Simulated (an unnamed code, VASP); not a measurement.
# Two plane-wave programs on InP

```
CELL_PARAMETERS angstrom
0.00000 2.77252 2.77252
2.77252 0.00000 2.77252
2.77252 2.77252 0.00000
ATOMIC_POSITIONS crystal
In 0.00000 0.00000 0.00000
P 0.50000 0.50000 0.50000
```

Alike in both runs: task single point; functional PBE; k mesh 6 × 6 × 6; occupations gaussian, width 0.05 eV; no spin polarisation.

|  | VASP | unnamed code |
| --- | --- | --- |
| version | VASP 6.6.1 | unnamed code |
| potentials or method | VASP PAW PBE potentials, release 64 (In_d, P) | scalar-relativistic, plane waves, PAW |
| plane-wave cutoff (eV) | 520 | 420 |
| valence electrons in the cell | 18 | 18 |

VASP gave:

| Property | Result |
| --- | --- |
| gap on the k mesh at the Fermi level (eV) | none |
| pressure (GPa) | -0.1 |

Q: What did the unnamed code give for the same quantities?

A: gap on the k mesh at the Fermi level (eV): none; pressure (GPa): 0.0.

A gap of «none» marks a metal or a gap that the smearing closes.

Cost of the runs:

|  | VASP | unnamed code |
| --- | --- | --- |
| wall time | not given | 0.94 s |
| run on | 1 core | 1 thread |
| processor | Intel Xeon 6975P-C (Granite Rapids) | Intel Xeon at 2.7 GHz |
| launch command | `mpirun -np 1 vasp_std > vasp.out` | `dft run input.yaml --threads 1 --pin off --max-ram 2560MiB --backend cpu --events-out ev --progress --plain --runs-dir out` |

Each time is that of a single run on a shared host, so it is rough. A run may also have computed things that aren't shown. The unnamed code was a development build. These times show the scale of the cost.
